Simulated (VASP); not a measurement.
# NaNi8Se8 (a cell with a defect) in VASP: single point with PBE

Aim: the single point of NaNi8Se8 (a cell with a defect) with PBE.

Everything below comes from runs of VASP 6.6.1. Logs are shortened: lines on timing, memory, paths and dates and some standing lists are left out, and cuts for length are marked.

## 1. The cell of the first run

The cell holds a defect, 17 atoms: a = 6.466 Å, b = 6.466 Å, c = 7.320 Å, α = 73.56°, β = 73.56°, γ = 58.71°.

## 2. Single point, PBE, collinear spin, ferromagnetic start

The input, INCAR:

```
SYSTEM = NaNi8Se8
PREC = Accurate ; ENCUT = 520
EDIFF = 1E-7 ; ISMEAR = -1
SIGMA = 0.02 ; LREAL = Auto
LASPH = .True. ; NELM = 150
ALGO = Normal ; ISIF = 2
LWAVE = .False. ; LCHARG = .False.
ISPIN = 2 ; MAGMOM = 0.8 0.8 0.8 0.8 0.8 0.8 0.8 0.8 0 0 0 0 0 0 0 0 1
LORBIT = 11 ; LMAXMIX = 4
GGA = PE ; NBANDS = 86
```

The input, KPOINTS:

```
Automatic mesh
0
Gamma
  2 2 1
  0 0 0
```

The input, POSCAR:

```
NaNi8Se8
1.0
   -1.8300000000      3.1696530000      5.3300000000
    3.6600000000      0.0000000000      5.3300000000
    3.6600000000      6.3393060000      0.0000000000
Ni Se Na
8 8 1
Direct
    0.0362668481     -0.0522675312     -0.0080886881
    0.2431832228      0.2477686482      0.8631737507
    0.0164628447     -0.0041394909      0.5247822681
    0.2292113213      0.2590449540      0.4007534289
    0.4711913341      0.4730321732      0.2862730822
    0.7360913664      0.7793497081      0.0928555891
    0.4751535378      0.4890487423      0.7844755611
    0.7643817143      0.7841139295      0.5871334674
    0.3188667282      0.8931199958      0.1915877714
    0.2106224425      0.5102125748      0.0839837860
    0.2998172985      0.9682109166      0.6879305208
    0.2031236962      0.5498454738      0.5729598153
    0.7391678961      0.4606667499      0.4886251656
    0.7011652715      0.0284836208      0.2891388733
    0.7878960729      0.5345911508      0.8784532788
    0.7147759859      0.0579141087      0.8105223694
    0.9337123187      0.2884998755      0.1851510598
```

Potentials or basis: VASP PAW PBE potentials, release 64 (Ni, Se, Na_pv).

Started as:

```
$ cat potpaw_PBE.64/Ni/POTCAR potpaw_PBE.64/Se/POTCAR potpaw_PBE.64/Na_pv/POTCAR > POTCAR
$ mpirun -np 1 vasp_std > vasp.out
```

OUTCAR:

```text
SYSTEM = NaNi8Se8
   PREC = Accurate
   ENCUT = 520
   EDIFF = 1E-7
   ISMEAR = -1
   LREAL = Auto
   LASPH = .True.
   NELM = 150
   ISIF = 2
   ISPIN = 2
   LORBIT = 11
   GGA = PE

 ion  position               nearest neighbor table
   1  0.036  0.948  0.992-  10 2.40  11 2.41  16 2.47   9 2.48   6 2.53  14 2.55  17 2.65   2 2.72

   2  0.243  0.248  0.863-  11 2.33  12 2.41  15 2.53   7 2.54  10 2.55  16 2.58  17 2.60   1 2.72
                             9 2.77
   3  0.016  0.996  0.525-  11 2.36  16 2.39  12 2.44   8 2.51   4 2.54  13 2.56   9 2.66  17 2.66
                            14 2.92
   4  0.229  0.259  0.401-  11 2.36  10 2.42   5 2.43  12 2.46   3 2.54  14 2.60  13 2.68  17 2.71
                             9 2.90
   5  0.471  0.473  0.286-  12 2.30   9 2.32  10 2.42   4 2.43  14 2.45  13 2.54  17 2.54   6 3.07

   6  0.736  0.779  0.093-  16 2.31  14 2.34   9 2.34  15 2.37   1 2.53  10 2.62  17 2.69   5 3.07

   7  0.475  0.489  0.784-  13 2.33  10 2.36  16 2.36  12 2.47  15 2.48   2 2.54  11 2.64
   8  0.764  0.784  0.587-  15 2.27  14 2.30  12 2.41  13 2.49   3 2.51  11 2.55  16 2.58
   9  0.319  0.893  0.192-   5 2.32   6 2.34  17 2.47   1 2.48   3 2.66   2 2.77   4 2.90
  10  0.211  0.510  0.084-   7 2.36   1 2.40   4 2.42   5 2.42   2 2.55   6 2.62  17 2.67
  11  0.300  0.968  0.688-   2 2.33   4 2.36   3 2.36   1 2.41   8 2.55   7 2.64
  12  0.203  0.550  0.573-   5 2.30   8 2.41   2 2.41   3 2.44   4 2.46   7 2.47
  13  0.739  0.461  0.489-   7 2.33  17 2.47   8 2.49   5 2.54   3 2.56   4 2.68
  14  0.701  0.028  0.289-   8 2.30   6 2.34   5 2.45   1 2.55   4 2.60  17 2.63   3 2.92
  15  0.788  0.535  0.878-   8 2.27   6 2.37  17 2.47   7 2.48   2 2.53
  16  0.715  0.058  0.811-   6 2.31   7 2.36   3 2.39   1 2.47   8 2.58   2 2.58
  17  0.934  0.288  0.185-  15 2.47  13 2.47   9 2.47   5 2.54   2 2.60  14 2.63   1 2.65   3 2.66
                            10 2.67   6 2.69   4 2.71

  LATTYP: Found a base centered monoclinic cell.
 ALAT       =    11.2708118670
 B/A-ratio  =     0.5624533567
 C/A-ratio  =     0.6494651960
 COS(beta)  =    -0.3247325980

  Lattice vectors:

 A1 = (   1.8300000000,  -3.1696530000,  -5.3300000000)
 A2 = (  -3.6600000000,   0.0000000000,  -5.3300000000)
 A3 = (   3.6600000000,   6.3393060000,   0.0000000000)

Analysis of symmetry for initial positions (statically):
=====================================================================
 Subroutine PRICEL returns:
 Original cell was already a primitive cell.

 Routine SETGRP: Setting up the symmetry group for a
 base centered monoclinic supercell.

 Subroutine GETGRP returns: Found  1 space group operations
 (whereof  1 operations were pure point group operations)
 out of a pool of  4 trial point group operations.

The static configuration has the point symmetry C_1 .

Analysis of symmetry for dynamics (positions and initial velocities):
[... 203 lines left out ...]

 val. band max:        7.8890171915   @ k =   0.5000   0.5000   0.0000
 cond. band min:       7.9159112894   @ k =   0.0000   0.0000   0.0000
 fundamental gap:      0.0268940979
 Fermi energy:         7.9025670763

 spin component 1

 k-point     1 :       0.0000    0.0000    0.0000
  band No.  band energies     occupation
      1     -16.0130      1.00000
      2     -16.0028      1.00000
      3     -15.9494      1.00000
      4      -8.1574      1.00000
      5      -6.5315      1.00000
      6      -6.4011      1.00000
[... 317 lines left out ...]
     78      11.7803      0.00000
     79      12.0662      0.00000
 Fermi energy:         7.9025670763

 spin component 2

 k-point     1 :       0.0000    0.0000    0.0000
  band No.  band energies     occupation
      1     -16.0130      1.00000
      2     -16.0028      1.00000
      3     -15.9494      1.00000
      4      -8.1574      1.00000
      5      -6.5316      1.00000
      6      -6.4011      1.00000
[... 317 lines left out ...]
     78      11.7802      0.00000
     79      12.0662      0.00000
 [bands above 79 left out]

------------------------ aborting loop because EDIFF is reached ----------------------------------------

  FORCE on cell =-STRESS in cart. coord.  units (eV):
  Direction    XX          YY          ZZ          XY          YZ          ZX
  --------------------------------------------------------------------------------------
  -------------------------------------------------------------------------------------
  Total       18.9863750     22.5398701     12.5608389      2.7440297     -4.1092848     -0.4086128
  in kB      122.9908013    146.0097932     81.3671720     17.7754003    -26.6193113     -2.6469302
  external PRESSURE =     116.7892555 kB  Pullay stress =       0.0000000 kB

 VOLUME and BASIS-vectors are now :
 -----------------------------------------------------------------------------
  energy-cutoff  :      520.00
  volume of cell :      247.33
      direct lattice vectors                 reciprocal lattice vectors
    -1.830000000  3.169653000  5.330000000    -0.136612022  0.078872987  0.093808630
     3.660000000  0.000000000  5.330000000     0.136612022 -0.078872987  0.093808630
     3.660000000  6.339306000  0.000000000     0.068306011  0.118309481 -0.046904315

 POSITION                                       TOTAL-FORCE (eV/Angst)
 -----------------------------------------------------------------------------------
      7.03273      6.40298      5.24472         0.005441      0.001532     -0.002622
      3.62102      6.24273      2.61677         0.008592     -0.005259     -0.015309
      5.53543      3.37894      5.39568        -0.013637      0.002661      0.022078
      1.99541      3.26702      2.60241        -0.032824      0.000435      0.010051
      1.91678      3.30829      5.03271        -0.037779     -0.018781      0.018165
      1.84522      2.92179      8.07730        -0.008458      0.009513     -0.017069
[... 9 lines left out ...]
      1.87044      7.40374      4.11844        -0.015470     -0.013559      0.005202
      0.02487      4.13327      6.51439         0.023343      0.001398      0.003087
 -----------------------------------------------------------------------------------
    total drift:                                0.016480     -0.007867     -0.004751

  FREE ENERGIE OF THE ION-ELECTRON SYSTEM (eV)
  ---------------------------------------------------
  free  energy   TOTEN  =       -74.1285744918 eV

  energy  without entropy=      -74.1153736079  energy(sigma->0) =      -74.12197405

 total charge

# of ion       s       p       d       tot
------------------------------------------
    1        0.396   0.424   8.471   9.291
    2        0.399   0.437   8.464   9.300
    3        0.408   0.436   8.472   9.316
    4        0.399   0.414   8.484   9.297
    5        0.435   0.477   8.501   9.413
    6        0.432   0.492   8.485   9.410
[... 9 lines left out ...]
   16        1.473   2.259   0.108   3.840
   17        0.135   6.087   0.000   6.222
--------------------------------------------------
tot         15.217  28.129  68.576 111.922

 magnetization (x)

# of ion       s       p       d       tot
------------------------------------------
    1        0.000   0.000  -0.000  -0.000
    2       -0.000  -0.000  -0.000  -0.000
    3       -0.000  -0.000  -0.000  -0.000
    4       -0.000  -0.000  -0.000  -0.000
    5       -0.000  -0.000  -0.000  -0.000
    6       -0.000  -0.000  -0.000  -0.000
[... 9 lines left out ...]
   16       -0.000  -0.000   0.000  -0.000
   17       -0.000  -0.000   0.000  -0.000
--------------------------------------------------
tot         -0.000  -0.000  -0.001  -0.001
```

OSZICAR:

```text
N       E                     dE             d eps       ncg     rms          rms(c)
DAV:   1     0.128708695330E+04    0.12871E+04   -0.56863E+04  1376   0.182E+03
DAV:   2     0.114520314446E+03   -0.11726E+04   -0.11247E+04  1376   0.457E+02
DAV:   3    -0.650210154340E+02   -0.17954E+03   -0.16735E+03  1470   0.186E+02
[... 22 lines left out ...]
DAV:  26    -0.741285804689E+02   -0.12053E-05   -0.15272E-06  1800   0.115E-02    0.100E-02
DAV:  27    -0.741285771442E+02    0.33247E-05   -0.68577E-06  1826   0.299E-02    0.932E-03
DAV:  28    -0.741285743107E+02    0.28335E-05   -0.13739E-05  2020   0.378E-02    0.584E-03
DAV:  29    -0.741285743883E+02   -0.77636E-07   -0.41369E-06  2016   0.145E-02    0.304E-03
DAV:  30    -0.741285745454E+02   -0.15708E-06   -0.63296E-07  1312   0.701E-03    0.164E-03
DAV:  31    -0.741285744918E+02    0.53633E-07   -0.16800E-07   778   0.468E-03
   1 F= -.74128574E+02 E0= -.74121974E+02  d E =-.132009E-01  mag=    -0.0000
```

stdout:

```text
POSCAR found type information on POSCAR NiSeNa
 POSCAR found :  3 types and      17 ions
 scaLAPACK will be used
 LDA part: xc-table for (Slater+PW92), standard interpolation
 -----------------------------------------------------------------------------
|                                                                             |
|           W    W    AA    RRRRR   N    N  II  N    N   GGGG   !!!           |
|           W    W   A  A   R    R  NN   N  II  NN   N  G    G  !!!           |
|           W    W  A    A  R    R  N N  N  II  N N  N  G       !!!           |
|           W WW W  AAAAAA  RRRRR   N  N N  II  N  N N  G  GGG   !            |
|           WW  WW  A    A  R   R   N   NN  II  N   NN  G    G                |
|           W    W  A    A  R    R  N    N  II  N    N   GGGG   !!!           |
|                                                                             |
|     Your reciprocal lattice and k-lattice belong to different lattice       |
|     classes:                                                                |
|                                                                             |
|        The reciprocal lattice is base-centered monoclinic,                  |
|        whereas your k-lattice is face-centered orthorhombic.                |
|                                                                             |
|     Results are often still useful ...                                      |
|                                                                             |
 -----------------------------------------------------------------------------

 POSCAR, INCAR and KPOINTS ok, starting setup
 FFT: planning ... GRIDC
 FFT: planning ... GRID_SOFT
 FFT: planning ... GRID
 WAVECAR not read
 entering main loop
```

Run time: 17 min. Hardware: 1 thread of Intel Xeon (Emerald Rapids), shared host; peak memory 0.51 GiB.

Results:

| Item | Value |
| --- | --- |
| Free energy | -74.1286 eV |
| Pressure | 11.7 GPa |
| Largest force | 0.065 eV/Å |
| Net moment | 0.00 μB per cell |
| Valence electrons inside the program's atomic spheres | Ni 9.29, 9.30, 9.32, 9.41, 9.37 (each value once); Se 3.85, 3.87, 3.88, 3.84 (each value once); Na 6.22 |

Forces on the atoms (eV/Å):
```
Ni   0.005  0.002 -0.003
Ni   0.009 -0.005 -0.015
Ni  -0.014  0.003  0.022
Ni  -0.033  0.000  0.010
Ni  -0.038 -0.019  0.018
Ni  -0.008  0.010 -0.017
Ni   0.019  0.014  0.000
Ni   0.008 -0.031  0.012
Se   0.039 -0.033  0.007
Se   0.017 -0.004 -0.012
Se   0.026  0.005 -0.005
Se   0.008  0.017  0.008
Se  -0.017 -0.009  0.033
Se  -0.006  0.059 -0.028
Se  -0.024  0.005 -0.037
Se  -0.015 -0.014  0.005
Na   0.023  0.001  0.003
```

Stress tensor (GPa, compression positive):
```
12.30  1.78 -0.26
 1.78 14.60 -2.66
-0.26 -2.66  8.14
```

Caveat: the k points lie up to 0.91 Å⁻¹ apart, too coarse for converged energies, forces and pressures; the moments typed at the start vanished in this run. With open d or f shells a metallic result of PBE can be an artefact of self-interaction; +U or a hybrid may open a gap.
